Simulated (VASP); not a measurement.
Runs of VASP 6.6.1 on ZnSe (Stilleite). The structure is that of space group R3m (No. 160), or close to it. The cells are those of the table. 

```tsv
cell	smearing	gap on the mesh (eV)	largest force (eV/Å)
a = 4.008, b = 4.008, c = 10.607 Å, angles 67.8, 67.8, 60.0°, 4 atoms	methfessel-paxton 0.037 eV	(a)	1.54
a = 4.008, b = 4.008, c = 8.221 Å, angles 60.8, 60.8, 60.0°, 4 atoms	methfessel-paxton 0.1 eV	1.07	0.74
a = 4.008, b = 4.008, c = 9.717 Å, angles 65.6, 65.6, 60.0°, 4 atoms	methfessel-paxton 0.0348 eV	0.26	1.47
a = 4.008, b = 4.008, c = 8.851 Å, angles 63.1, 63.1, 60.0°, 4 atoms	methfessel-paxton 0.0654 eV	0.47	1.11
a = 4.008, b = 4.008, c = 8.428 Å, angles 61.6, 61.6, 60.0°, 4 atoms	methfessel-paxton 0.1 eV	(b)	0.83
```

Alike in all rows: task single point; level PBE; potentials or basis VASP PAW PBE potentials, release 64 (Zn, Se); no spin polarisation; k mesh 4 × 4 × 4; cutoff (eV) 520.

Estimate the missing entries.

(a) 0.28; (b) 0.83.

Caveats: all runs use coarse meshes.

A k mesh can miss the band edges, and the runs leave out spin-orbit coupling on Se.

Cost: 5 timed runs behind this (PBE single point; inputs of 4 atoms) needed 65 s to 2 min of wall time each (median 93 s), on one MPI rank of Intel Xeon 8259CL. Launch command: `mpirun -np 1 vasp_std > vasp.out`. The hosts were shared with other jobs, which can slow a run.
